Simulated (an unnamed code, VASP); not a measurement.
Given: the input of a run of the unnamed code on GaN.

File input:

```
crystal:
  lattice:
    - [0.0, 2.1771129849, 2.1771129849]
    - [2.1771129849, 0.0, 2.1771129849]
    - [2.1771129849, 2.1771129849, 0.0]
  atoms:
    - { symbol: Ga, position: [0.0, 0.0, 0.0] }
    - { symbol: "N", position: [0.5, 0.5, 0.5] }
hamiltonian:
  xc: hse06
  pseudopotentials: { kind: paw }
kpoints:
  mp_grid: { grid: [6, 6, 6] }
scf:
  occupations: { method: fermi_dirac, width: 0.05 }
output:
  forces: true
  stress: true
  eigenvalues: true
```

**Question.** Set up the same calculation for VASP 6.6.1. Potentials there: VASP PAW PBE potentials, release 64 (Ga_d, N).

**Answer.** As run (the cutoff follows the program's own potentials):

File POSCAR:

```
GaN
1.0
    0.0000000000      2.1771129849      2.1771129849
    2.1771129849      0.0000000000      2.1771129849
    2.1771129849      2.1771129849      0.0000000000
Ga N
1 1
Direct
    0.0000000000      0.0000000000      0.0000000000
    0.5000000000      0.5000000000      0.5000000000
```

File INCAR.step1:

```
SYSTEM = GaN
PREC = Accurate ; ENCUT = 520
EDIFF = 1E-5 ; ISMEAR = -1
SIGMA = 0.05 ; LREAL = .FALSE.
LASPH = .TRUE. ; NELM = 80
ALGO = Normal ; ISIF = 2
LWAVE = .TRUE. ; LCHARG = .FALSE.
NBANDS = 16 ; GGA = PE
```

File INCAR.step2:

```
SYSTEM = GaN
PREC = Accurate ; ENCUT = 520
EDIFF = 1E-7 ; ISMEAR = -1
SIGMA = 0.05 ; LREAL = .FALSE.
LASPH = .TRUE. ; NELM = 80
ALGO = Normal ; ISIF = 2
LWAVE = .FALSE. ; LCHARG = .FALSE.
GGA = PE ; LHFCALC = .TRUE.
HFSCREEN = 0.2079 ; PRECFOCK = Normal
NBANDS = 16 ; ISTART = 1
```

The input KPOINTS:

```
regular mesh
0
G
  6 6 6
  0 0 0
```

Potentials or basis: VASP PAW PBE potentials, release 64 (Ga_d, N).

The run is started by

```sh
$ cat potpaw_PBE.64/Ga_d/POTCAR potpaw_PBE.64/N/POTCAR > POTCAR
$ cp INCAR.step1 INCAR
$ mpirun -np 1 vasp_std > vasp.out
$ cp INCAR.step2 INCAR
$ mpirun -np 1 vasp_std > vasp.out
```

Both were run:

|  | VASP | unnamed code | unnamed code less VASP |
| --- | --- | --- | --- |
| gap on the k mesh at the Fermi level (eV) | 1.18 | 1.19 | +0.008 |
| least direct gap on the mesh (eV) | 2.85 | 2.85 | -0.001 |
| pressure (GPa) | -19.7 | -20.5 | -0.79 |

With one functional, cell and mesh, what is left measures potentials, basis and numerics.

Run times:

|  | unnamed code | VASP |
| --- | --- | --- |
| wall time | 9.6 s | not given |
| run on | 2 threads | 1 core |
| processor | AMD EPYC 7R13 (Zen 3) | AMD EPYC 9R45 (Zen 5) |
| GPUs | 1 NVIDIA H100 GPU | none |
| launch command | not recorded | `mpirun -np 1 vasp_std > vasp.out` |

Each time is that of a single run on a shared host, so it is rough. A time includes anything else that the run computed. The unnamed code was a development build. These times show the scale of the cost.
